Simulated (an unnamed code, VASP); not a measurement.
# One calculation of CuI, two programs

```
Cu I
1.0
     3.62117   -3.59975    0.00000
     3.62117    3.59975    0.00000
     0.00000    0.00000    4.30700
Cu I
2 2
Cartesian
  3.6212 0.5728 3.2302
  3.6212 -0.5728 1.0767
  3.6212 -1.9442 3.2302
  3.6212 1.9442 1.0767
```

Change from the starting cell: equal xx and yy strain of -3 %, crystal datasets.

Alike in both runs: task electric field gradients; functional LDA; k mesh 5 × 5 × 6; occupations fermi-dirac, width 0.02 eV; no spin polarisation.

```csv
,VASP,unnamed code
version,VASP 6.6.1,unnamed code
potentials or method,"VASP PAW LDA potentials, release 64 (Cu, I), cutoff 520 eV","all-electron PAW with datasets made for the crystal, scalar-relativistic"
```

The unnamed code gave:

- gap on the k mesh at the Fermi level (eV): 0.98
- pressure (GPa): -1.3
- traceless stress, the component that is largest in VASP (GPa): -1.37
- rms of the force components (eV/Å): 0.079
- size of Vzz on the site where it differs most (V/Å²): 46.6

Question: What did VASP give for the same quantities?

Answer: gap on the k mesh at the Fermi level (eV): 1.02; pressure (GPa): -1.2; traceless stress, the component that is largest in VASP (GPa): -1.26; rms of the force components (eV/Å): 0.090; size of Vzz on the site where it differs most (V/Å²): 65.0.

LDA's correlation is that of Perdew and Zunger in VASP and of Perdew and Wang (1992) in the unnamed code. Atom by atom the forces differ by 0.011 eV/Å (rms over components). The unnamed code ran all-electron here, and VASP with PAW potentials.

Neither program's run includes spin-orbit coupling.

Run times:

|  | VASP | unnamed code |
| --- | --- | --- |
| wall time | not given | 21 s |
| run on | 1 core | 1 thread |
| processor | Intel Xeon Platinum 8259CL (Skylake/Cascade Lake) | Arm Neoverse V1 |
| launch command | `mpirun -np 1 vasp_std > vasp.out` | `dft run input.yaml --threads 1 --pin off --max-ram 6144MiB --backend cpu --events-out ev --progress --plain --runs-dir out` |

Each time is that of a single run on a host shared with other jobs, which can slow it. A run may also have computed things that aren't shown. The unnamed code was a development build.
